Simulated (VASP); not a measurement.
# Ni (P6_3/mmc) in VASP: a series of runs, part 2 of 2

VASP 6.6.1. Earlier steps stand in the parts before.

## (3) Single point, PBE, collinear spin, ferromagnetic start

This run uses another cell than the first one, of 10.94 Å³/atom, 1.041 times its volume.

INCAR

```
SYSTEM = Ni
PREC = Accurate ; ENCUT = 520
EDIFF = 1E-7 ; ISMEAR = 0
SIGMA = 0.1 ; LREAL = .False.
LASPH = .True. ; NELM = 150
ALGO = Normal ; ISIF = 2
LWAVE = .False. ; LCHARG = .False.
ISPIN = 2 ; MAGMOM = 0.82 0.82
LORBIT = 11 ; LMAXMIX = 4
GGA = PE ; NBANDS = 21
```

KPOINTS

```
regular mesh
0
Gamma
  12 12 6
  0 0 0
```

POSCAR

```
Ni
1.0
    2.4889392312      0.0000000000      0.0000000000
   -1.2444696156      2.1554846027      0.0000000000
    0.0000000000      0.0000000000      4.0792195475
Ni
2
Direct
    0.3333333333      0.6666666667      0.2500000000
    0.6666666667      0.3333333333      0.7500000000
```

Potentials or basis: VASP PAW PBE potentials, release 64 (Ni).

Run with:

```
$ cat potpaw_PBE.64/Ni/POTCAR > POTCAR
$ mpirun -np 1 vasp_std > vasp.out
```

OUTCAR:

```text
SYSTEM = Ni
   PREC = Accurate
   ENCUT = 520
   EDIFF = 1E-7
   ISMEAR = 0
   LREAL = .False.
   LASPH = .True.
   NELM = 150
   ISIF = 2
   ISPIN = 2
   LORBIT = 11
   GGA = PE

 ion  position               nearest neighbor table
   1  0.333  0.667  0.250-   2 2.49   2 2.49   2 2.49   2 2.49   2 2.49   2 2.49
   2  0.667  0.333  0.750-   1 2.49   1 2.49   1 2.49   1 2.49   1 2.49   1 2.49

  LATTYP: Found a hexagonal cell.
 ALAT       =     2.4889392312
 C/A-ratio  =     1.6389389891

  Lattice vectors:

 A1 = (   2.4889392312,   0.0000000000,   0.0000000000)
 A2 = (  -1.2444696156,   2.1554846027,   0.0000000000)
 A3 = (   0.0000000000,   0.0000000000,   4.0792195475)

Analysis of symmetry for initial positions (statically):
=====================================================================
 Subroutine PRICEL returns:
 Original cell was already a primitive cell.

 Routine SETGRP: Setting up the symmetry group for a
 hexagonal supercell.

 Subroutine GETGRP returns: Found 24 space group operations
 (whereof 12 operations were pure point group operations)
 out of a pool of 24 trial point group operations.

The static configuration has the point symmetry D_3d.
 The point group associated with its full space group is D_6h.

Analysis of symmetry for dynamics (positions and initial velocities):
=====================================================================
 Subroutine PRICEL returns:
 Original cell was already a primitive cell.

 Routine SETGRP: Setting up the symmetry group for a
 hexagonal supercell.

 Subroutine GETGRP returns: Found 24 space group operations
 (whereof 12 operations were pure point group operations)
 out of a pool of 24 trial point group operations.

The dynamic configuration has the point symmetry D_3d.
 The point group associated with its full space group is D_6h.

Analysis of structural, dynamic, and magnetic symmetry:
=====================================================================
 Subroutine PRICEL returns:
 Original cell was already a primitive cell.

 Routine SETGRP: Setting up the symmetry group for a
 hexagonal supercell.

 Subroutine GETGRP returns: Found 24 space group operations
 (whereof 12 operations were pure point group operations)
 out of a pool of 24 trial point group operations.

The overall configuration has the point symmetry D_3d.
 The point group associated with its full space group is D_6h.

 Subroutine INISYM returns: Found 24 space group operations
 (whereof 12 operations are pure point group operations),
 and found     1 'primitive' translations

----------------------------------------------------------------------------------------

                                     Primitive cell

  volume of cell :      21.8845

  direct lattice vectors                    reciprocal lattice vectors
     2.488939231  0.000000000  0.000000000     0.401777588  0.231966398  0.000000000
    -1.244469616  2.155484603  0.000000000     0.000000000  0.463932797  0.000000000
     0.000000000  0.000000000  4.079219548     0.000000000  0.000000000  0.245144932

  length of vectors
     2.488939231  2.488939231  4.079219548     0.463932797  0.463932797  0.245144932

  position of ions in fractional coordinates (direct lattice)
     0.333333333  0.666666667  0.250000000
     0.666666667  0.333333333  0.750000000

  ion indices of the primitive-cell ions
   primitive index   ion index
                 1           1
[... 63 lines left out ...]
 SYSTEM =  Ni
   PREC   = accura    normal or accurate (medium, high low for compatibility)
   ISTART =      0    job   : 0-new  1-cont  2-samecut
   ICHARG =      2    charge: 1-file 2-atom 10-const
   ISPIN  =      2    spin polarized calculation?
   LNONCOLLINEAR =      F non collinear calculations
   LSORBIT =      F    spin-orbit coupling
   LASPH  =      T    aspherical Exc in radial PAW
   ENCUT  =  520.0 eV  38.22 Ry    6.18 a.u.   4.63  4.63  7.58*2*pi/ulx,y,z
   NELM   =    150;   NELMIN=  2; NELMDL= -5     # of ELM steps
   EDIFF  = 0.1E-06   stopping-criterion for ELM
   LREAL  =      F    real-space projection
   EDIFFG = 0.1E-05   stopping-criterion for IOM
   NSW    =      0    number of steps for IOM
   IBRION =     -1    ionic relax: 0-MD 1-quasi-New 2-CG
   NFREE  =      0    steps in history (QN), initial steepest desc. (CG)
   ISIF   =      2    stress and relaxation
   ISYM   =      2    0-nonsym 1-usesym 2-fastsym
   POTIM  = 0.5000    time-step for ionic-motion
   TEBEG  =    0.0;   TEEND  =   0.0 temperature during run
   PSTRESS=    0.0 pullay stress
   NELECT =      20.0000    total number of electrons
   NUPDOWN=      -1.0000    fix difference up-down
   EMIN   =  10.00;   EMAX   =-10.00  energy-range for DOS
   EFERMI =   0.00;   METHOD = LEGACY
   ISMEAR =     0;   SIGMA  =   0.10  broadening in eV -4-tet -1-fermi 0-gaus
   EFERMI_NEDOS =   21; number of points for ismear=-14 and -15
   IALGO  =     38    algorithm
   IMIX   =      4    mixing-type and parameters
     AMIX     =   0.40;   BMIX     =  1.00
     AMIX_MAG =   1.60;   BMIX_MAG =  1.00
  volume/ion in A,a.u.               =      10.94        73.84
  Fermi-wavevector in a.u.,A,eV,Ry     =   1.588691  3.002190 34.340270  2.523939
  Thomas-Fermi vector in A             =   2.687655
   LORBIT       =     11    0 simple, 1 ext, 2 COOP (PROOUT), +10 PAW based schemes
   GGA     = PE    functional components
   LHFCALC =     F    Hartree Fock is set to
   AEXX    =    0.0000 exact exchange contribution
   IVDW    =     0    specifies the selected vdW correction
   LEPSILON=     F    determine dielectric tensor
   LRPA    =     F    only Hartree local field effects (RPA)
 spin polarized calculation
 Gauss-broadening in eV      SIGMA  =   0.10
  energy-cutoff  :      520.00
  volume of cell :       21.88
 maximum number of plane-waves:       606
 NGX is ok and might be reduce to    20
   NGX =  9   NGY =  9   NGZ = 15

 number of electron      19.9999997 magnetization       1.4037199

 Free energy of the ion-electron system (eV)
  ---------------------------------------------------
  ext. energy  EPLUGINS =         0.00000000
  ---------------------------------------------------
  free energy    TOTEN  =       -10.89875054 eV

  energy without entropy =      -10.87820679  energy(sigma->0) =      -10.88847866

 E-fermi :   9.3175     XC(G=0): -13.2234

 val. band max:        9.3130167989   @ k =   0.3333   0.2500   0.0000
 cond. band min:       9.3178494434   @ k =   0.4167   0.1667   0.3333
 fundamental gap:      0.0048326445
 Fermi energy:         9.3174924813

 spin component 1

 k-point     1 :       0.0000    0.0000    0.0000
  band No.  band energies     occupation
      1       0.3166      1.00000
      2       4.4719      1.00000
      3       6.8395      1.00000
      4       6.9336      1.00000
      5       6.9336      1.00000
      6       7.1960      1.00000
[... 565 lines left out ...]
     20      33.3055      0.00000
     21      36.7360      0.00000

 [... further k-points ...]

 spin component 2

 k-point     1 :       0.0000    0.0000    0.0000
  band No.  band energies     occupation
      1       0.2980      1.00000
      2       4.9186      1.00000
      3       7.6121      1.00000
      4       7.6784      1.00000
      5       7.6784      1.00000
      6       7.9611      1.00000
[... 565 lines left out ...]
     20      33.4189      0.00000
     21      36.8086      0.00000

 [... further k-points ...]
[... 5 lines left out ...]
  --------------------------------------------------------------------------------------
  -------------------------------------------------------------------------------------
  Total       -0.0189852     -0.0189852     -0.0000766      0.0000000     -0.0000000      0.0000000
  in kB       -1.3899199     -1.3899199     -0.0056078      0.0000000     -0.0000000      0.0000000
  external PRESSURE =      -0.9284825 kB  Pullay stress =       0.0000000 kB

 VOLUME and BASIS-vectors are now :
 -----------------------------------------------------------------------------
  energy-cutoff  :      520.00
  volume of cell :       21.88
      direct lattice vectors                 reciprocal lattice vectors
     2.488939231  0.000000000  0.000000000     0.401777588  0.231966398  0.000000000
    -1.244469616  2.155484603  0.000000000     0.000000000  0.463932797  0.000000000
     0.000000000  0.000000000  4.079219548     0.000000000  0.000000000  0.245144932

 POSITION                                       TOTAL-FORCE (eV/Angst)
 -----------------------------------------------------------------------------------
     -0.00000      1.43699      1.01980         0.000000      0.000000      0.000000
      1.24447      0.71849      3.05941        -0.000000     -0.000000      0.000000
 -----------------------------------------------------------------------------------
    total drift:                               -0.000000      0.000000     -0.000000

  FREE ENERGIE OF THE ION-ELECTRON SYSTEM (eV)
  ---------------------------------------------------
  free  energy   TOTEN  =       -10.8987505394 eV

  energy  without entropy=      -10.8782067881  energy(sigma->0) =      -10.88847866

 total charge

# of ion       s       p       d       tot
------------------------------------------
    1        0.496   0.495   8.307   9.299
    2        0.496   0.495   8.307   9.299
--------------------------------------------------
tot          0.992   0.991  16.614  18.597

 magnetization (x)

# of ion       s       p       d       tot
------------------------------------------
    1       -0.003  -0.023   0.738   0.713
    2       -0.003  -0.023   0.738   0.713
--------------------------------------------------
tot         -0.006  -0.045   1.476   1.425
```

OSZICAR:

```text
N       E                     dE             d eps       ncg     rms          rms(c)
DAV:   1     0.967538701321E+02    0.96754E+02   -0.87858E+03  6816   0.134E+03
DAV:   2    -0.716964102940E+01   -0.10392E+03   -0.95934E+02  6469   0.234E+02
DAV:   3    -0.128881083981E+02   -0.57185E+01   -0.54708E+01  7241   0.625E+01
DAV:   4    -0.129569738351E+02   -0.68865E-01   -0.68821E-01  7287   0.650E+00
DAV:   5    -0.129587949337E+02   -0.18211E-02   -0.18210E-02  7346   0.105E+00    0.140E+01
DAV:   6    -0.115823802530E+02    0.13764E+01   -0.72482E+00  7524   0.578E+01    0.876E+00
DAV:   7    -0.109330471220E+02    0.64933E+00   -0.15748E+00  7440   0.236E+01    0.277E+00
DAV:   8    -0.109059321826E+02    0.27115E-01   -0.14531E-02  8555   0.151E+00    0.134E+00
DAV:   9    -0.108999530411E+02    0.59791E-02   -0.10118E-03 10231   0.471E-01    0.399E-01
DAV:  10    -0.108988885824E+02    0.10645E-02   -0.14356E-04  9437   0.197E-01    0.128E-01
DAV:  11    -0.108987582505E+02    0.13033E-03   -0.61767E-05  8933   0.116E-01    0.274E-02
DAV:  12    -0.108987531667E+02    0.50837E-05   -0.44660E-06  9803   0.276E-02    0.218E-02
DAV:  13    -0.108987513341E+02    0.18326E-05   -0.11284E-06  7834   0.122E-02    0.948E-03
DAV:  14    -0.108987507383E+02    0.59588E-06   -0.56907E-08  4458   0.383E-03    0.216E-03
DAV:  15    -0.108987506230E+02    0.11522E-06   -0.24657E-08  3627   0.191E-03    0.479E-04
DAV:  16    -0.108987505394E+02    0.83593E-07   -0.69801E-09  3507   0.866E-04
   1 F= -.10898751E+02 E0= -.10888479E+02  d E =-.205438E-01  mag=     1.4037
```

stdout:

```text
POSCAR found type information on POSCAR Ni
 POSCAR found :  1 types and       2 ions
 scaLAPACK will be used
 LDA part: xc-table for (Slater+PW92), standard interpolation
 POSCAR, INCAR and KPOINTS ok, starting setup
 FFT: planning ... GRIDC
 FFT: planning ... GRID_SOFT
 FFT: planning ... GRID
 WAVECAR not read
 entering main loop
```

Wall time 33 s (1 thread of Intel Xeon 6975P-C (Granite Rapids), shared host); peak memory 0.17 GiB.

Results:

```yaml
Free_energy: -10.8988 eV
Pressure: -0.1 GPa
Net_moment: 1.40 μB per cell
Site_moments: Ni +0.71 μB
Valence_electrons_inside_the_program's_atomic_spheres: Ni 9.30
```
